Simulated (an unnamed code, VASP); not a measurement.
## Two plane-wave programs on MnO2

File INCAR:

```
ALGO = Normal
EDIFF = 1E-6
ENCUT = 600
GGA = PE
GGA_COMPAT = F
ISIF = 2
ISMEAR = 0
ISPIN = 2
LASPH = T
LCHARG = F
LDAU = T
LDAUJ = 0 0
LDAUL = 2 -1
LDAUPRINT = 1
LDAUTYPE = 2
LDAUU = 5.9 0
LMAXMIX = 4
LORBIT = 11
LREAL = F
LWAVE = F
MAGMOM = 3 -3 0 0 0 0
NBANDS = 38
NELM = 200
PREC = Accurate
SIGMA = 0.1
```

The input KPOINTS:

```
k-points
0
Gamma
  4 4 6
```

File POSCAR:

```
MnO2
1.0
    4.3983000000      0.0000000000      0.0000000000
    0.0000000000      4.3983000000      0.0000000000
    0.0000000000      0.0000000000      2.8730000000
Mn O
2 4
Direct
    0.0000000000      0.0000000000      0.0000000000
    0.5000000000      0.5000000000      0.5000000000
    0.3051500000      0.3051500000      0.0000000000
    0.1948500000      0.8051500000      0.5000000000
    0.6948500000      0.6948500000      0.0000000000
    0.8051500000      0.1948500000      0.5000000000
```

Input for the unnamed code:

```yaml
crystal:
  lattice:
    - [4.3983, 0.0, 0.0]
    - [0.0, 4.3983, 0.0]
    - [0.0, 0.0, 2.873]
  atoms:
    - { symbol: Mn, position: [0.0, 0.0, 0.0], spin: 3.0 }
    - { symbol: Mn, position: [0.5, 0.5, 0.5], spin: -3.0 }
    - { symbol: O, position: [0.30515, 0.30515, 0.0] }
    - { symbol: O, position: [0.19485, 0.80515, 0.5] }
    - { symbol: O, position: [0.69485, 0.69485, 0.0] }
    - { symbol: O, position: [0.80515, 0.19485, 0.5] }
basis:
  ecutwfc: 420
kpoints:
  mp_grid: { grid: [4, 4, 6] }
hamiltonian:
  xc: pbe
  pseudopotentials: { kind: paw }
  hubbard: { sites: [{ species: Mn, l: d, u_eff: 5.9 }] }
scf:
  occupations: { method: gaussian, width: 0.1 }
  lower_state_search: "off"
output:
  forces: true
  stress: true
  eigenvalues: true
  populations: true
magnetization:
  spin_polarized: true
```

Alike in both runs: task single point; functional PBE; k mesh 4 × 4 × 6; occupations gaussian, width 0.1 eV; collinear spin; Hubbard terms Mn d U = 5.9 eV.

```csv
,VASP,unnamed code
version,VASP 6.6.1,unnamed code
potentials or method,"VASP PAW PBE potentials, release 64 (Mn_pv, O)","scalar-relativistic, plane waves, PAW"
plane-wave cutoff (eV),600,420
valence electrons in the cell,50,54
```

```csv
,VASP,unnamed code,unnamed code less VASP
gap on the k mesh at the Fermi level (eV),0.26,0.21,-0.049
least direct gap on the mesh (eV),0.26,0.21,-0.049
pressure (GPa),13.5,12.6,-0.96
"traceless stress, the component that is largest in VASP (GPa)",4.44,4.99,+0.542
rms of the force components (eV/Å),0.065,0.051,-0.0138
net moment per atom (μB),0.00,0.00,0.000
size of the moment on the site where the two differ most (μB),3.11,2.72,-0.389
```

Site moments also hang on the region over which each program counts them. The programs project onto different local orbitals, so the same U acts differently, and such runs can settle in different states. Atom by atom the forces differ by 0.014 eV/Å (rms over components). VASP's potentials hold 50 valence electrons a cell and the unnamed code's 54, so a difference there can come from the potentials and not from the codes.

Run times:

|  | unnamed code | VASP |
| --- | --- | --- |
| wall time | 21 s | not given |
| run on | 1 thread | 1 core |
| processor | Arm Neoverse N1 | virtual AMD Turin |
| launch command | `dft run input.yaml --threads 1 --pin off --max-ram 3072MiB --backend cpu --events-out ev --progress --plain --runs-dir out` | `mpirun -np 1 vasp_std > vasp.out` |

Each time is that of a single run on a shared host, so it is rough. A run may also have computed things that aren't shown. The unnamed code was a development build. These times show the scale of the cost.
